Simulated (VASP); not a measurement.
Crystal: Na3TeH.

```
CELL_PARAMETERS angstrom
4.76078 0.00000 0.00000
0.00000 4.76078 0.00000
0.00000 0.00000 4.76078
ATOMIC_POSITIONS crystal
Na 0.50000 0.00000 0.50000
Na 0.00000 0.50000 0.50000
Na 0.50000 0.50000 0.00000
Te 0.00000 0.00000 0.00000
H 0.50000 0.50000 0.50000
```

- Program: VASP 6.6.1
- Task: relaxation of cell and atoms
- Functional: LDA
- Potentials or basis: VASP PAW LDA potentials, release 64 (Na_pv, Te, H)
- Cutoff: 600 eV
- k mesh: 6 × 6 × 6
- Occupations: gaussian, width 0.02 eV
- Spin: no spin polarisation

At the start: pressure -2.2 GPa; volume 21.58 Å³/atom.

Problem. Where does the relaxation end?

Solution. Over 4 steps the energy falls by 14.7 meV/atom and the volume is 19.62 Å³/atom (-9.1 %); space group Pm-3m (No. 221, to 0.1 Å) before and after.

The path:
```tsv
step	energy change (eV)	largest force (eV/Å)	pressure (GPa)	volume (Å³)
1	0.0000	0.0000	-2.24	107.90
2	-0.0519	0.0000	-1.32	103.27
3	-0.0736	0.0000	-0.04	98.31
4	-0.0736	0.0000	0.04	98.12
```

Final structure:
```
Na Te H
1.0
     4.61236    0.00000    0.00000
     0.00000    4.61236    0.00000
     0.00000    0.00000    4.61236
Na Te H
3 1 1
Cartesian
  2.3062 0.0000 2.3062
  0.0000 2.3062 2.3062
  2.3062 2.3062 0.0000
  0.0000 0.0000 0.0000
  2.3062 2.3062 2.3062
```

Run time: the LDA cell relaxation behind this (5 atoms in its input) took 84 s on one MPI rank of Intel Xeon 8481C. Launch command: `mpirun -np 1 vasp_std > vasp.out`. The host was shared with other jobs, which can slow a run.
